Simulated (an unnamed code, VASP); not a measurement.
**Two plane-wave programs on Li**

```xyz
1
Lattice="-1.7551 1.7551 1.6279 1.7551 -1.7551 1.6279 1.7551 1.7551 -1.6279" Properties=species:S:1:pos:R:3 pbc="T T T"
Li    0.0000    0.0000    0.0000
```

Alike in both runs: functional PBEsol; k mesh 10 × 10 × 10; occupations gaussian, width 0.1 eV; no spin polarisation.

The unnamed code relaxed the structure, and its values are those at the end. VASP's run is a single point on that final structure, the one shown.

|  | VASP | unnamed code |
| --- | --- | --- |
| version | VASP 6.6.1 | unnamed code |
| potentials or method | VASP PAW PBE potentials, release 64 (Li_sv) | scalar-relativistic, plane waves, PAW |
| plane-wave cutoff (eV) | 750 | 420 |
| valence electrons in the cell | 3 | 3 |

VASP gave:

| Quantity | Value |
| --- | --- |
| gap on the k mesh at the Fermi level (eV) | none |
| pressure (GPa) | 0.0 |

Question: Which values does the unnamed code return?

Answer: gap on the k mesh at the Fermi level (eV): none; pressure (GPa): 0.1.

VASP's potentials were made for PBE, not for PBEsol. A gap of «none» marks a metal or a gap that the smearing closes.

How long it took:

- unnamed code: 3.6 s of wall time on 1 thread of an Intel Xeon 6975P-C (Granite Rapids), started by `dft run input.yaml --threads 1 --pin off --max-ram 2560MiB --backend cpu --events-out ev --progress --plain --runs-dir out`.

Each run was timed once on a host shared with other jobs, which can slow it. The unnamed code's time covers its whole relaxation, of 9 steps. The unnamed code was a development build. These times show the scale of the cost.
